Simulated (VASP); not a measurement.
# WC (P-6m2) in VASP: notebook

WC is run at these levels: revPBE+D4, LDA, RPBE, PBE, PBEsol; tasks: relaxation of shape and atoms at fixed volume, single point.

Everything below comes from runs of VASP 6.6.1. Logs are shortened: lines on timing, memory, paths and dates and some standing lists are left out, and cuts for length are marked.

## (1) The cell of the first run

It takes space group P-6m2 (No. 187, hexagonal). Conventional cell: a = 2.878 Å, b = 2.878 Å, c = 2.808 Å, α = 90.00°, β = 90.00°, γ = 120.00°. W (site symmetry -6m2) has 6 C at 2.18 Å and 8 W at 2.81 to 2.88 Å within 2.9 Å. Within 2.9 Å of C (site symmetry -6m2) lie 6 W at 2.18 Å and 8 C at 2.81 to 2.88 Å.

## (2) Relaxation of shape and atoms at fixed volume, revPBE+D4 (10.07 Å³/atom)

File INCAR:

```
SYSTEM = WC
  PREC = Accurate
  ENCUT = 600
  EDIFF = 1E-7
  ISMEAR = 0
  SIGMA = 0.05
  LREAL = .FALSE.
  LASPH = .TRUE.
  NELM = 120
  ALGO = Normal
  ISIF = 4
  LWAVE = .FALSE.
  LCHARG = .FALSE.
  GGA = RE
  IVDW = 13
  IBRION = 2
  NSW = 60
  EDIFFG = -0.01
  GGA_COMPAT = .FALSE.
  NELMIN = 4
```

File KPOINTS:

```
Automatic mesh
0
G
  10 10 8
  0 0 0
```

File POSCAR:

```
WC
1.0
    2.8778199740      0.0000000000      0.0000000000
   -1.4389099870      2.4922652050      0.0000000000
    0.0000000000      0.0000000000      2.8083202441
W C
1 1
Direct
    0.0000000000      0.0000000000      0.0000000000
    0.6666666667      0.3333333333      0.5000000000
```

Potentials or basis: VASP PAW PBE potentials, release 64 (W_sv, C).

Command:

```console
cat potpaw_PBE.64/W_sv/POTCAR potpaw_PBE.64/C/POTCAR > POTCAR
mpirun -np 1 vasp_std > vasp.out
```

OUTCAR:

```text
SYSTEM = WC
   PREC = Accurate
   ENCUT = 600
   EDIFF = 1E-7
   ISMEAR = 0
   LREAL = .FALSE.
   LASPH = .TRUE.
   NELM = 120
   ISIF = 4
   GGA = RE
   IVDW = 13
   IBRION = 2
   NSW = 60
   EDIFFG = -0.01
   NELMIN = 4

 ion  position               nearest neighbor table
   1  0.000  0.000  0.000-   2 2.18   2 2.18   2 2.18   2 2.18   2 2.18   2 2.18
   2  0.667  0.333  0.500-   1 2.18   1 2.18   1 2.18   1 2.18   1 2.18   1 2.18

  LATTYP: Found a hexagonal cell.
 ALAT       =     2.8778199740
 C/A-ratio  =     0.9758498688

  Lattice vectors:

 A1 = (   2.8778199740,   0.0000000000,   0.0000000000)
 A2 = (  -1.4389099870,   2.4922652050,   0.0000000000)
 A3 = (   0.0000000000,   0.0000000000,   2.8083202441)

Analysis of symmetry for initial positions (statically):
=====================================================================
 Subroutine PRICEL returns:
 Original cell was already a primitive cell.

 Routine SETGRP: Setting up the symmetry group for a
 hexagonal supercell.

 Subroutine GETGRP returns: Found 12 space group operations
 (whereof 12 operations were pure point group operations)
 out of a pool of 24 trial point group operations.

The static configuration has the point symmetry D_3h.

Analysis of symmetry for dynamics (positions and initial velocities):
=====================================================================
 Subroutine PRICEL returns:
 Original cell was already a primitive cell.

 Routine SETGRP: Setting up the symmetry group for a
 hexagonal supercell.

 Subroutine GETGRP returns: Found 12 space group operations
 (whereof 12 operations were pure point group operations)
 out of a pool of 24 trial point group operations.

The dynamic configuration has the point symmetry D_3h.

 Subroutine INISYM returns: Found 12 space group operations
 (whereof 12 operations are pure point group operations),
 and found     1 'primitive' translations

----------------------------------------------------------------------------------------

                                     Primitive cell

  volume of cell :      20.1421

  direct lattice vectors                    reciprocal lattice vectors
     2.877819974  0.000000000  0.000000000     0.347485252  0.200620704  0.000000000
    -1.438909987  2.492265205  0.000000000     0.000000000  0.401241408  0.000000000
     0.000000000  0.000000000  2.808320244     0.000000000  0.000000000  0.356084746

  length of vectors
     2.877819974  2.877819974  2.808320244     0.401241408  0.401241408  0.356084746

  position of ions in fractional coordinates (direct lattice)
     0.000000000  0.000000000  0.000000000
     0.666666667  0.333333333  0.500000000

  ion indices of the primitive-cell ions
   primitive index   ion index
                 1           1
                 2           2

----------------------------------------------------------------------------------------

 KPOINTS: Automatic mesh

Automatic generation of k-mesh.
 Grid dimensions read from file:
 generate k-points for:   10   10    8

 Generating k-lattice:

  Cartesian coordinates                     Fractional coordinates (reciprocal lattice)
     0.034748525  0.020062070  0.000000000     0.100000000  0.000000000  0.000000000
     0.000000000  0.040124141  0.000000000     0.000000000  0.100000000  0.000000000
     0.000000000  0.000000000  0.044510593     0.000000000  0.000000000  0.125000000

  Length of vectors
     0.040124141  0.040124141  0.044510593

  Shift w.r.t. Gamma in fractional coordinates (k-lattice)
     0.000000000  0.000000000  0.000000000

 Subroutine IBZKPT returns following result:
 ===========================================

 Found     70 irreducible k-points:

 Following reciprocal coordinates:
            Coordinates               Weight
  0.000000  0.000000  0.000000      1.000000
  0.100000  0.000000  0.000000      6.000000
  0.200000  0.000000  0.000000      6.000000
  0.300000  0.000000  0.000000      6.000000
  0.400000  0.000000  0.000000      6.000000
  0.500000  0.000000  0.000000      3.000000
[... 16 lines left out ...]
  0.300000  0.100000  0.125000     24.000000
  0.400000  0.100000  0.125000     24.000000
 [... further k-points ...]
   k-points           NKPTS =     70   k-points in BZ     NKDIM =     70   number of bands    NBANDS=     13
   number of dos      NEDOS =    301   number of ions     NIONS =      2
   total plane-waves  NPLWV =  13824
   dimension x,y,z NGX =    24 NGY =   24 NGZ =   24
   dimension x,y,z NGXF=    48 NGYF=   48 NGZF=   48
   ions per type =               1   1
   NGX,Y,Z   is equivalent  to a cutoff of  13.86, 13.86, 14.21 a.u.
   NGXF,Y,Z  is equivalent  to a cutoff of  27.73, 27.73, 28.41 a.u.
 SYSTEM =  WC
   PREC   = accura    normal or accurate (medium, high low for compatibility)
   ISTART =      0    job   : 0-new  1-cont  2-samecut
   ICHARG =      2    charge: 1-file 2-atom 10-const
   ISPIN  =      1    spin polarized calculation?
   LNONCOLLINEAR =      F non collinear calculations
   LSORBIT =      F    spin-orbit coupling
   LASPH  =      T    aspherical Exc in radial PAW
   ENCUT  =  600.0 eV  44.10 Ry    6.64 a.u.   5.75  5.75  5.61*2*pi/ulx,y,z
   NELM   =    120;   NELMIN=  4; NELMDL= -5     # of ELM steps
   EDIFF  = 0.1E-06   stopping-criterion for ELM
   LREAL  =      F    real-space projection
   EDIFFG = -.1E-01   stopping-criterion for IOM
   NSW    =     60    number of steps for IOM
   IBRION =      2    ionic relax: 0-MD 1-quasi-New 2-CG
   NFREE  =      1    steps in history (QN), initial steepest desc. (CG)
   ISIF   =      4    stress and relaxation
   ISYM   =      2    0-nonsym 1-usesym 2-fastsym
   POTIM  = 0.5000    time-step for ionic-motion
   TEBEG  =    0.0;   TEEND  =   0.0 temperature during run
   PSTRESS=    0.0 pullay stress
   NELECT =      18.0000    total number of electrons
   NUPDOWN=      -1.0000    fix difference up-down
   EMIN   =  10.00;   EMAX   =-10.00  energy-range for DOS
   EFERMI =   0.00;   METHOD = LEGACY
   ISMEAR =     0;   SIGMA  =   0.05  broadening in eV -4-tet -1-fermi 0-gaus
   EFERMI_NEDOS =   21; number of points for ismear=-14 and -15
   IALGO  =     38    algorithm
   IMIX   =      4    mixing-type and parameters
     AMIX     =   0.40;   BMIX     =  1.00
     AMIX_MAG =   1.60;   BMIX_MAG =  1.00
  volume/ion in A,a.u.               =      10.07        67.96
  Fermi-wavevector in a.u.,A,eV,Ry     =   1.576876  2.979863 33.831395  2.486537
  Thomas-Fermi vector in A             =   2.677643
   LORBIT       =      0    0 simple, 1 ext, 2 COOP (PROOUT), +10 PAW based schemes
   GGA     = RE    functional components
   LHFCALC =     F    Hartree Fock is set to
   AEXX    =    0.0000 exact exchange contribution
   IVDW    =    13    specifies the selected vdW correction
   LEPSILON=     F    determine dielectric tensor
   LRPA    =     F    only Hartree local field effects (RPA)
 conjugate gradient relaxation of ions
 non-spin polarized calculation
 Gauss-broadening in eV      SIGMA  =   0.05
  energy-cutoff  :      600.00
  volume of cell :       20.14
 maximum number of plane-waves:       684
 NGX is ok and might be reduce to    24

--------------------------------------- Ionic step        1  -------------------------------------------

 number of electron      18.0000000 magnetization

 Free energy of the ion-electron system (eV)
  ---------------------------------------------------
  ext. energy  EPLUGINS =         0.00000000
  ---------------------------------------------------
  free energy    TOTEN  =       -21.52318746 eV

  energy without entropy =      -21.52280794  energy(sigma->0) =      -21.52299770

------------------------ aborting loop because EDIFF is reached ----------------------------------------

  DFT-D4 for vdW energy calculation

  Edisp (eV):   -1.67305

  FORCE on cell =-STRESS in cart. coord.  units (eV):
  Direction    XX          YY          ZZ          XY          YZ          ZX
  --------------------------------------------------------------------------------------
  -------------------------------------------------------------------------------------
  Total       1.15828     1.15828     1.32814     0.00000     0.00000     0.00000
  in kB      92.13423    92.13423   105.64519     0.00000     0.00000     0.00000
  external pressure =       96.64 kB  Pullay stress =        0.00 kB

 VOLUME and BASIS-vectors are now :
 -----------------------------------------------------------------------------
  energy-cutoff  :      600.00
  volume of cell :       20.14
      direct lattice vectors                 reciprocal lattice vectors
     2.877819974  0.000000000  0.000000000     0.347485252  0.200620704  0.000000000
    -1.438909987  2.492265205  0.000000000     0.000000000  0.401241408  0.000000000
     0.000000000  0.000000000  2.808320244     0.000000000  0.000000000  0.356084746
[... 41 lines left out ...]
 POSITION                                       TOTAL-FORCE (eV/Angst)
 -----------------------------------------------------------------------------------
      1.43695      2.48887     -0.00000         0.000000     -0.000000      0.000000
      1.43695      0.82962      1.40800        -0.000000      0.000000      0.000000
 -----------------------------------------------------------------------------------
    total drift:                                0.000000     -0.000000     -0.000000

  FREE ENERGIE OF THE ION-ELECTRON SYSTEM (eV)
  ---------------------------------------------------
  free  energy   TOTEN  =       -23.1961605882 eV

  energy  without entropy=      -23.1957126484  energy(sigma->0) =      -23.19593662

--------------------------------------- Ionic step        3  -------------------------------------------

 number of electron      18.0000000 magnetization

 Free energy of the ion-electron system (eV)
  ---------------------------------------------------
  ext. energy  EPLUGINS =         0.00000000
  ---------------------------------------------------
  free energy    TOTEN  =       -21.52327443 eV

  energy without entropy =      -21.52286108  energy(sigma->0) =      -21.52306776

 E-fermi :  11.5967     XC(G=0): -13.9345

 val. band max:       11.5952214724   @ k =   0.4000   0.2000   0.0000
 cond. band min:      11.6149007176   @ k =   0.5000   0.0000   0.3750
 fundamental gap:      0.0196792452
 Fermi energy:        11.5966525528

 k-point     1 :       0.0000    0.0000    0.0000
  band No.  band energies     occupation
      1     -62.3783      2.00000
      2     -26.3635      2.00000
      3     -26.2382      2.00000
      4     -26.2382      2.00000
      5      -3.1431      2.00000
      6       7.0892      2.00000
      7       8.1323      2.00000
      8       8.1323      2.00000
      9      11.6536      0.10707
     10      14.9595      0.00000
     11      14.9595      0.00000
     12      17.3778      0.00000
     13      17.3778      0.00000

 k-point     2 :       0.1000    0.0000    0.0000
  band No.  band energies     occupation
      1     -62.3719      2.00000
      2     -26.3517      2.00000
      3     -26.3300      2.00000
      4     -26.2589      2.00000
      5      -2.8723      2.00000
      6       7.1310      2.00000
      7       7.8234      2.00000
      8       8.3859      2.00000
      9      10.9266      2.00000
     10      14.8602      0.00000
     11      15.7679      0.00000
[... 339 lines left out ...]
 k-point    24 :       0.4000    0.1000    0.1250
  band No.  band energies     occupation
      1     -62.3043      2.00000
      2     -27.0808      2.00000
      3     -26.4877      2.00000
      4     -26.3521      2.00000
      5       0.4080      2.00000
      6       4.4980      2.00000
      7       7.1831      2.00000
      8       8.8200      2.00000
      9      10.1431      2.00000
     10      14.4691      0.00000
     11      15.8530      0.00000
     12      16.7995      0.00000
     13      18.7826      0.00000

 [... further k-points ...]

------------------------ aborting loop because EDIFF is reached ----------------------------------------

  DFT-D4 for vdW energy calculation

  Edisp (eV):   -1.67306

  FORCE on cell =-STRESS in cart. coord.  units (eV):
  Direction    XX          YY          ZZ          XY          YZ          ZX
  --------------------------------------------------------------------------------------
  -------------------------------------------------------------------------------------
  Total       1.20716     1.20716     1.20719     0.00000     0.00000    -0.00000
  in kB      96.02192    96.02192    96.02403     0.00000     0.00000    -0.00000
  external pressure =       96.02 kB  Pullay stress =        0.00 kB

 VOLUME and BASIS-vectors are now :
 -----------------------------------------------------------------------------
  energy-cutoff  :      600.00
  volume of cell :       20.14
      direct lattice vectors                 reciprocal lattice vectors
     2.876134117  0.000000000  0.000000000     0.347688932  0.200738299 -0.000000000
    -1.438067059  2.490805210 -0.000000000     0.000000000  0.401476597 -0.000000000
     0.000000000  0.000000000  2.811613424     0.000000000  0.000000000  0.355667672

 POSITION                                       TOTAL-FORCE (eV/Angst)
 -----------------------------------------------------------------------------------
      0.00000      0.00000      0.00000         0.000000     -0.000000      0.000000
      1.43807      0.83027      1.40581        -0.000000      0.000000     -0.000000
 -----------------------------------------------------------------------------------
    total drift:                                0.000000     -0.000000      0.000000

  FREE ENERGIE OF THE ION-ELECTRON SYSTEM (eV)
  ---------------------------------------------------
  free  energy   TOTEN  =       -23.1963365844 eV

  energy  without entropy=      -23.1959232324  energy(sigma->0) =      -23.19612991

 reached required accuracy - stopping structural energy minimisation
```

Wall time 31 s (1 thread of Intel Xeon 8481C, shared host); peak memory 0.16 GiB.

Results:

```
Free energy                : -23.1963 eV
Energy gained by relaxing  : 0.0 meV/atom
Ionic steps                : 3
Pressure after relaxing    : 9.6 GPa
Band gap on the k mesh     : zero (bands 9 and 10 overlap by 1.27 eV)
Dispersion energy per atom : -0.837 eV
```

Final structure:
```yaml
crystal:
  lattice:
    - [2.87613, 0.00000, 0.00000]
    - [-1.43807, 2.49081, 0.00000]
    - [0.00000, 0.00000, 2.81161]
  atoms:
    - { symbol: W, position: [0.00000, 0.00000, 0.00000] }
    - { symbol: C, position: [0.66667, 0.33333, 0.50000] }
```

Levels at points of the mesh, in eV from the Fermi level:
| k point | band 7 | band 8 | band 9 | band 10 | band 11 | band 12 |
| --- | --- | --- | --- | --- | --- | --- |
| (0.00, 0.00, 0.00) | -3.46 | -3.46 | 0.06 | 3.36 | 3.36 | 5.78 |
| (0.50, 0.00, 0.00) | -3.79 | -3.73 | -0.50 | 2.42 | 4.72 | 5.10 |
| (0.00, 0.00, 0.50) | -2.10 | -2.10 | -0.63 | -0.63 | 3.75 | 4.60 |
| (0.50, 0.00, 0.50) | -4.48 | -4.30 | 0.32 | 4.63 | 5.52 | 6.88 |

Caveat: the PAW data sets were made with another functional, which shifts forces and pressure a little; spin-orbit coupling is left out, which moves the levels of the heavy elements.

(Continued in part 2 of 2.)

The gap in the log of VASP goes by the Fermi energy; the results here count the filled bands.